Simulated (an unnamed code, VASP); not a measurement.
# One calculation of PbS, two programs

File INCAR:

```
SYSTEM = PbS
PREC = Accurate ; ENCUT = 500
EDIFF = 1E-6 ; ISMEAR = 0
SIGMA = 0.02 ; LREAL = .FALSE.
LASPH = .TRUE. ; NELM = 120
ALGO = Normal ; ISIF = 2
LWAVE = .FALSE. ; LCHARG = .FALSE.
GGA = PE ; NBANDS = 28
GGA_COMPAT = .FALSE.
```

The input KPOINTS:

```
regular mesh
0
G
  8 8 6
  0 0 0
```

File POSCAR:

```
PbS
1.0
    4.3230322712      0.0000000000      0.0000000000
    0.0000000000      4.3230322712      0.0000000000
    0.0000000000      0.0000000000      5.9825378765
Pb S
2 2
Direct
    0.0000000000      0.0000000000      0.0000000000
    0.5000000000      0.5000000000      0.5000000000
    0.5000000000      0.5000000000      0.0000000000
    0.0000000000      0.0000000000      0.5000000000
```

Input for the unnamed code:

```yaml
crystal:
  lattice:
    - [4.3230322712, 0.0, 0.0]
    - [0.0, 4.3230322712, 0.0]
    - [0.0, 0.0, 5.9825378765]
  atoms:
    - { symbol: Pb, position: [0.0, 0.0, 0.0] }
    - { symbol: Pb, position: [0.5, 0.5, 0.5] }
    - { symbol: S, position: [0.5, 0.5, 0.0] }
    - { symbol: S, position: [0.0, 0.0, 0.5] }
basis:
  ecutwfc: 420
kpoints:
  mp_grid: { grid: [8, 8, 6] }
  band_path:
    path:
      - [[0.0, 0.0, 0.0], [0.5, 0.5, 0.0], [0.5, 0.5, 0.5], [0.5, 0.0, 0.5], [0.0, 0.0, 0.0], [0.0, 0.0, 1.0], [0.23891853, 0.0, 1.0]]
      - [[0.76108147, 0.0, 0.0], [0.0, 0.0, 0.0]]
      - [[0.5, 0.5, 0.0], [0.76108147, 0.23891853, 0.0]]
      - [[0.23891853, 0.23891853, 1.0], [0.0, 0.0, 1.0]]
    npoints: 10
hamiltonian:
  xc: pbe
  pseudopotentials: { kind: paw }
scf:
  occupations: { method: gaussian, width: 0.02 }
  n_extra_bands: 8
output:
  forces: true
  stress: true
  eigenvalues: true
```

Alike in both runs: task single point; functional PBE; k mesh 8 × 8 × 6; occupations gaussian, width 0.02 eV; no spin polarisation.

|  | VASP | unnamed code |
| --- | --- | --- |
| version | VASP 6.6.1 | unnamed code |
| potentials or method | VASP PAW PBE potentials, release 64 (Pb_d, S) | scalar-relativistic, plane waves, PAW |
| plane-wave cutoff (eV) | 500 | 420 |
| valence electrons in the cell | 40 | 40 |

The unnamed code gave:

```
gap on the k mesh at the Fermi level (eV)                     : 0.58
least direct gap on the mesh (eV)                             : 0.58
pressure (GPa)                                                : -1.4
traceless stress, the component that is largest in VASP (GPa) : 1.42
```

Which values does VASP return?

gap on the k mesh at the Fermi level (eV): 0.58; least direct gap on the mesh (eV): 0.58; pressure (GPa): -1.5; traceless stress, the component that is largest in VASP (GPa): 1.43.

Neither program's run includes spin-orbit coupling.

How long it took:

|  | unnamed code | VASP |
| --- | --- | --- |
| wall time | 11 s | not given |
| run on | 4 threads | 1 core |
| processor | AMD EPYC (Zen 3) | Intel Xeon 8259CL |
| launch command | `dft run input.yaml --threads 4 --pin off --max-ram 10240MiB --backend cpu --events-out ev --progress --plain --runs-dir out` | `mpirun -np 1 vasp_std > vasp.out` |

Each run was timed once on a host shared with other jobs, which can slow it. A run may also have computed things that aren't shown. The unnamed code was a development build. These times show the scale of the cost.
